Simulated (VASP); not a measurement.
Write the native input for VASP 6.6.1 that does the following.

```
Task                   : single point
Functional             : PBEsol
Potentials or basis    : VASP PAW PBE potentials, release 64 (Si)
Cutoff                 : 520 eV
k mesh                 : 2 × 2 × 2
Occupations            : gaussian, width 0.02 eV
Spin                   : no spin polarisation
Dipole correction      : no
Further INCAR settings : LREAL = Auto; ALGO = Normal; EDIFF = 1e-06; NBANDS = 48
```

The structure of Si (a cell with a defect) lies in POSCAR:

```
Si
1.0
    0.0000000000      5.4300000000      5.4300000000
    5.4300000000      0.0000000000      5.4300000000
    5.4300000000      5.4300000000      0.0000000000
Si
17
Direct
   -0.0219087477     -0.0219350829      0.0658816759
    0.1268058011      0.1269827808      0.1368614180
    0.0090351750      0.0096992634      0.5088896869
    0.1047255064      0.1045150092      0.6862387661
    0.0153300184      0.4979720074     -0.0111904236
    0.1269293738      0.6094616022      0.1367063536
    0.0093836096      0.4722821363      0.5087425414
    0.1520680479      0.6154941989      0.6167768877
    0.4977803867      0.0154702578     -0.0109015654
    0.6094632597      0.1268700737      0.1369993554
    0.4726623389      0.0093829650      0.5090275322
    0.6153647330      0.1525811234      0.6170601289
    0.4979102210      0.4978639963     -0.0110507366
    0.6467078269      0.6468737569      0.0597538674
    0.5200389503      0.5203802026      0.4394829650
    0.6157046041      0.6151674033      0.6169152855
    0.8123744015      0.8124425414      0.5628677716
```

These files were run (other wordings do the same):

INCAR

```
PREC = Accurate
ENCUT = 520
EDIFF = 1E-6
ISMEAR = 0
SIGMA = 0.02
LREAL = Auto
LASPH = T
NELM = 80
ALGO = Normal
ISIF = 2
LWAVE = F
LCHARG = F
GGA = PS
NBANDS = 48
```

KPOINTS

```
Automatic mesh
0
Gamma
  2 2 2
```

Potentials or basis: VASP PAW PBE potentials, release 64 (Si).

Run with:

```console
$ cat potpaw_PBE.64/Si/POTCAR > POTCAR
$ mpirun -np 1 vasp_std > vasp.out
```

Results of the run:

```yaml
Pressure: 2.6 GPa
Largest_force: 0.042 eV/Å
Band_gap_on_the_k_mesh: 0.06 eV
```

Caveat: the k points lie up to 0.50 Å⁻¹ apart; the PAW data sets were made with another functional, which shifts forces and pressure a little.

It took 2.7 min on 1 thread of Intel(R) Xeon(R) Platinum 8488C (Sapphire Rapids), on a shared host, peak memory 0.47 GiB.
